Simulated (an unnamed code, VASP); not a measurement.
## Hf4Cl: VASP beside the unnamed code

The input INCAR:

```
SYSTEM = Hf4Cl
PREC = Accurate
ENCUT = 600
EDIFF = 1E-7
ISMEAR = 0
SIGMA = 0.1
LREAL = .FALSE.
LASPH = .TRUE.
NELM = 100
ALGO = Normal
ISIF = 3
LWAVE = .FALSE.
LCHARG = .FALSE.
GGA = PE
IBRION = 2
NSW = 90
EDIFFG = -0.04
```

Contents of KPOINTS:

```
regular mesh
0
G
  4 4 4
  0 0 0
```

POSCAR

```
Hf4Cl
1.0
    0.0000000000      4.1009274200      4.1009274200
    4.1009274200      0.0000000000      4.1009274200
    4.1009274200      4.1009274200      0.0000000000
Hf Cl
8 2
Direct
    0.7427949300      0.2572050700      0.2572050700
    0.2572050700      0.7427949300      0.7427949300
    0.2572050700      0.7427949300      0.2572050700
    0.7427949300      0.2572050700      0.7427949300
    0.2572050700      0.2572050700      0.7427949300
    0.7427949300      0.7427949300      0.2572050700
    0.2500000000      0.2500000000      0.2500000000
    0.7500000000      0.7500000000      0.7500000000
    0.5000000000      0.5000000000      0.5000000000
    0.0000000000      0.0000000000      0.0000000000
```

Input for the unnamed code:

```yaml
crystal:
  lattice:
    - [0.0, 4.10092742, 4.10092742]
    - [4.10092742, 0.0, 4.10092742]
    - [4.10092742, 4.10092742, 0.0]
  atoms:
    - { symbol: Hf, position: [0.74279493, 0.25720507, 0.25720507] }
    - { symbol: Hf, position: [0.25720507, 0.74279493, 0.74279493] }
    - { symbol: Hf, position: [0.25720507, 0.74279493, 0.25720507] }
    - { symbol: Hf, position: [0.74279493, 0.25720507, 0.74279493] }
    - { symbol: Hf, position: [0.25720507, 0.25720507, 0.74279493] }
    - { symbol: Hf, position: [0.74279493, 0.74279493, 0.25720507] }
    - { symbol: Hf, position: [0.25, 0.25, 0.25] }
    - { symbol: Hf, position: [0.75, 0.75, 0.75] }
    - { symbol: Cl, position: [0.5, 0.5, 0.5] }
    - { symbol: Cl, position: [0.0, 0.0, 0.0] }
basis:
  ecutwfc: 420
kpoints:
  mp_grid: { grid: [4, 4, 4] }
hamiltonian:
  xc: pbe
scf:
  occupations: { method: gaussian, width: 0.1 }
  lower_state_search: "off"
output:
  forces: true
  stress: true
  eigenvalues: true
relax:
  adjacent_minimum: "off"
  f_tol: 0.04
  max_steps: 70
  cell: { stress_tol: 0.4 }
```

Alike in both runs: task relaxation of cell and atoms; functional PBE; k mesh 4 × 4 × 4; occupations gaussian, width 0.1 eV; no spin polarisation.

|  | VASP | unnamed code |
| --- | --- | --- |
| version | VASP 6.6.1 | unnamed code |
| potentials or method | VASP PAW PBE potentials, release 64 (Hf_pv, Cl), cutoff 600 eV | scalar-relativistic, plane waves, PAW |
| valence electrons in the cell | 94 | 222 |

The unnamed code gave:

* gap on the k mesh at the Fermi level, each at its own relaxed structure (eV): none
* relaxed volume (Å³/atom): 21.65
* relaxed cell length with the largest relative difference (Å): 6.740

Which values does VASP return?

gap on the k mesh at the Fermi level, each at its own relaxed structure (eV): none; relaxed volume (Å³/atom): 21.56; relaxed cell length with the largest relative difference (Å): 6.730.

A gap of «none» marks a metal or a gap that the smearing closes. VASP's potentials hold 94 valence electrons a cell and the unnamed code's 222, so a difference there can come from the potentials and not from the codes.

Spin-orbit coupling is off throughout. Noted on VASP's run: the volume moved by over 15 %.

How long it took:

- unnamed code: 268 s of wall time on 1 thread of an AMD EPYC 7571, started by `dft run input.yaml --threads 1 --pin off --max-ram 2560MiB --backend cpu --events-out ev --progress --plain --runs-dir out`.

Each time is that of a single run on a host shared with other jobs, which can slow it. The unnamed code's time covers its whole relaxation, of 9 steps. The unnamed code was a development build.
